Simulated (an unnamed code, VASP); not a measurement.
Two plane-wave programs on NiSO

Contents of INCAR:

```
ALGO = Normal
DIPOL = 0.5 0.5 0.309
EDIFF = 1E-6
ENCUT = 520
GGA = PE
IDIPOL = 3
ISIF = 2
ISMEAR = -1
LASPH = True
LCHARG = False
LDIPOL = True
LREAL = False
LWAVE = False
NBANDS = 18
NELM = 100
PREC = Accurate
SIGMA = 0.02
```

KPOINTS

```
k-points
0
Gamma
  12 12 1
```

File POSCAR:

```
NiSO
1.0
    3.4144091255      0.0000000000      0.0000000000
   -1.7072045627      2.9569650416      0.0000000000
    0.0000000000      0.0000000000     29.0965856008
Ni O S
1 1 1
Direct
    0.3333333333      0.6666666667      0.3093960153
    0.6666666667      0.3333333333      0.3383774524
    0.6666666667      0.3333333333      0.2801704626
```

Input for the unnamed code:

```yaml
crystal:
  lattice:
    - [3.4144091255, 0.0, 0.0]
    - [-1.7072045627, 2.9569650416, 0.0]
    - [0.0, 0.0, 29.0965856008]
  atoms:
    - { symbol: Ni, position: [0.3333333333, 0.6666666667, 0.3093960153] }
    - { symbol: O, position: [0.6666666667, 0.3333333333, 0.3383774524] }
    - { symbol: S, position: [0.6666666667, 0.3333333333, 0.2801704626] }
  periodic: [true, true, false]
kpoints:
  mp_grid: { grid: [12, 12, 1] }
  band_path:
    path:
      - [0, 0, 0]
      - [0.5, 0, 0]
      - [0.3333333333333, 0.3333333333333, 0]
      - [0, 0, 0]
    npoints: 10
hamiltonian:
  xc: pbe
scf:
  occupations: { method: fermi_dirac, width: 0.02 }
  n_extra_bands: 4
output:
  forces: true
  stress: true
  eigenvalues: true
```

Alike in both runs: task single point; functional PBE; k mesh 12 × 12 × 1; occupations fermi-dirac, width 0.02 eV; no spin polarisation.

```csv
,VASP,unnamed code
version,VASP 6.6.1,unnamed code
potentials or method,"VASP PAW PBE potentials, release 64 (Ni, O, S)","plane waves, PAW"
plane-wave cutoff (eV),520,420
valence electrons in the cell,22,30
```

|  | VASP | unnamed code | unnamed code less VASP |
| --- | --- | --- | --- |
| rms of the force components (eV/Å) | 0.177 | 0.211 | +0.0331 |

Atom by atom the forces differ by 0.034 eV/Å (rms over components). VASP's potentials hold 22 valence electrons a cell and the unnamed code's 30, so a difference there can come from the potentials and not from the codes.

How long it took:

- unnamed code: 3.6 s of wall time on 4 threads of an Intel Xeon Platinum 8488C (Sapphire Rapids), started by `dft run input.yaml --threads 4 --pin off --max-ram 5529MiB --backend cpu --events-out ev --progress --plain --runs-dir out`.

Each time is that of a single run on a host shared with other jobs, which can slow it. A run may also have computed things that aren't shown. The unnamed code was a development build. These times show the scale of the cost.
